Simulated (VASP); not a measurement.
**FeCoSe2: single point with PBE**

Crystal: FeCoSe2.

```xyz
4
Lattice="3.5807 0.0000 0.0000 -1.7903 3.1010 0.0000 0.0000 0.0000 5.2374" Properties=species:S:1:pos:R:3 pbc="T T T"
Se    1.7903    1.0337    3.9391
Se    0.0000    2.0673    1.2983
Co    0.0000    0.0000    2.6187
Fe    0.0000    0.0000    0.0000
```

* Program: VASP 6.6.1
* Task: single point
* Functional: PBE
* Potentials or basis: VASP PAW PBE potentials, release 64 (Se, Co, Fe)
* Cutoff: 600 eV
* k mesh: 7 × 7 × 4
* Occupations: fermi-dirac, width 0.1 eV
* Spin: collinear spin, ferromagnetic start
* Starting moments: [0.0, 0.0, 2.0, 3.0] μB
* Dipole correction: no
* Further INCAR settings: ALGO = Normal; EDIFF = 1e-06; NBANDS = 26

```json
{"Pressure": "3.2 GPa", "Largest force": "0.366 eV/Å", "Net moment": "1.46 μB per cell", "Site moments": "Se -0.01; Co +0.01; Fe +1.46 μB", "Valence electrons inside the program's atomic spheres": "Se 3.88; Co 8.29; Fe 7.29"}
```

Forces on the atoms (eV/Å):
```
Se   0.000  0.000 -0.366
Se   0.000  0.000  0.366
Co   0.000  0.000  0.000
Fe   0.000  0.000  0.000
```

Stress tensor (GPa, compression positive):
```
2.95 0.00 0.00
0.00 2.95 0.00
0.00 0.00 3.86
```

Levels at points of the mesh, in eV from the Fermi level:
Spin up:
```
           k point  band 13  band 14  band 15  band 16  band 17  band 18
(0.00, 0.00, 0.00)    -0.86    -0.86    -0.11     0.32     2.25     2.25
(0.00, 0.00, 0.50)    -1.38    -1.18     1.20     1.20     1.24     1.24
```
Spin down:
| k point | band 10 | band 11 | band 12 | band 13 | band 14 | band 15 | band 16 | band 17 | band 18 | band 19 |
| --- | --- | --- | --- | --- | --- | --- | --- | --- | --- | --- |
| (0.00, 0.00, 0.00) | -1.40 | -1.35 | -1.35 | -0.18 | -0.18 | -0.11 | 1.20 | 2.76 | 2.76 | 3.02 |
| (0.00, 0.00, 0.50) | -1.55 | -1.08 | -0.84 | -0.84 | -0.34 | 1.22 | 1.22 | 2.03 | 2.03 | 5.21 |

Run time: 4.1 min on 1 thread of Intel Xeon 8481C, with other jobs on the host, peak memory 0.27 GiB.

Caveat: the cell stands under pressure. With open d or f shells a metallic result of PBE can be an artefact of self-interaction; +U or a hybrid may open a gap.
